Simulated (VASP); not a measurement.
Runs of VASP 6.6.1 on Cr. The structure is that of space group P6_3/mmc (No. 194), or close to it. The cells are those of the table. 

```csv
task,cell,k mesh,cutoff (eV),gap on the mesh (eV),pressure (GPa)
single point,"a = 2.438, b = 2.438, c = 4.355 Å, angles 90.0, 90.0, 120.0°, 2 atoms",16 × 16 × 8,520,none,21.6
single point,"a = 2.507, b = 2.507, c = 4.478 Å, angles 90.0, 90.0, 120.0°, 2 atoms",14 × 14 × 8,520,none,-0.3
single point,"a = 2.540, b = 2.540, c = 4.537 Å, angles 90.0, 90.0, 120.0°, 2 atoms",16 × 16 × 8,520,none,(a)
relaxation of cell and atoms,"relaxed from a = 2.569, b = 2.569, c = 4.196 Å, angles 90.0, 90.0, 120.0°, 2 atoms",14 × 14 × 8,600,none,0.0
single point,"a = 2.603, b = 2.603, c = 4.651 Å, angles 90.0, 90.0, 120.0°, 2 atoms",16 × 16 × 8,520,none,-19.8
single point,"a = 2.473, b = 2.473, c = 4.418 Å, angles 90.0, 90.0, 120.0°, 2 atoms",16 × 16 × 8,520,none,9.5
single point,"a = 2.402, b = 2.402, c = 4.291 Å, angles 90.0, 90.0, 120.0°, 2 atoms",16 × 16 × 8,520,none,36.5
single point,"a = 2.572, b = 2.572, c = 4.595 Å, angles 90.0, 90.0, 120.0°, 2 atoms",16 × 16 × 8,520,none,(b)
single point,"a = 2.507, b = 2.507, c = 4.478 Å, angles 90.0, 90.0, 120.0°, 2 atoms",16 × 16 × 8,520,none,-0.3
```

Alike in all rows: level RPBE; potentials or basis VASP PAW PBE potentials, release 64 (Cr_pv); no spin polarisation; smearing fermi-dirac 0.1 eV.

Question: Estimate the missing entries.

Answer: (a) -8.2; (b) -14.6.

Caveats: the PAW data sets were made with another functional, which shifts forces and pressure a little; the run has no spin polarisation.

A gap of «none» marks levels without a gap at the run's occupations.

Wall times with 2 atoms in the input: RPBE single point (8 runs), 34 to 71 s each; RPBE cell relaxation, 3.9 min. They ran on one MPI rank of Intel Xeon Platinum 8375C (Ice Lake). Launch command: `mpirun -np 1 vasp_std > vasp.out`. Each time covers all that its run computed. The hosts were shared, so the times are rough.
